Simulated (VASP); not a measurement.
AgCl, 4 atoms in the cell. The structure is orthorhombic, space group Cmcm (No. 63). The conventional cell has a = 3.742 Å, b = 11.113 Å, c = 3.924 Å, α = 90.00°, β = 90.00°, γ = 90.00°. Within 4.0 Å of Ag (site symmetry m2m) lie 7 Cl at 2.73 to 3.24 Å and 6 Ag at 3.02 to 3.92 Å. Cl (site symmetry m2m) has 7 Ag at 2.73 to 3.24 Å and 10 Cl at 3.58 to 3.92 Å within 4.0 Å. 

* Program: VASP 6.6.1
* Task: single point
* Functional: PBE
* Potentials or basis: VASP PAW PBE potentials, release 64 (Ag, Cl)
* Cutoff: 520 eV
* k mesh: 12 × 12 × 10
* Occupations: gaussian, width 0.05 eV
* Spin: no spin polarisation
* Dipole correction: no
* Further INCAR settings: ALGO = Normal; EDIFF = 1e-06; NBANDS = 26

Potentials or basis: VASP PAW PBE potentials, release 64 (Ag, Cl).

Launch:

```sh
$ cat potpaw_PBE.64/Ag/POTCAR potpaw_PBE.64/Cl/POTCAR > POTCAR
$ mpirun -np 1 vasp_std > vasp.out
```

Hardware: 1 thread of AMD EPYC 9R45 96-Core Processor (Zen 5), on a shared host.

Task: How long does it take, and how much memory?

Result: Run time: 4.5 min on 1 thread of AMD EPYC 9R45 96-Core Processor (Zen 5), on a shared host, peak memory 0.54 GiB. Counts: scf iterations 13, k points 258.
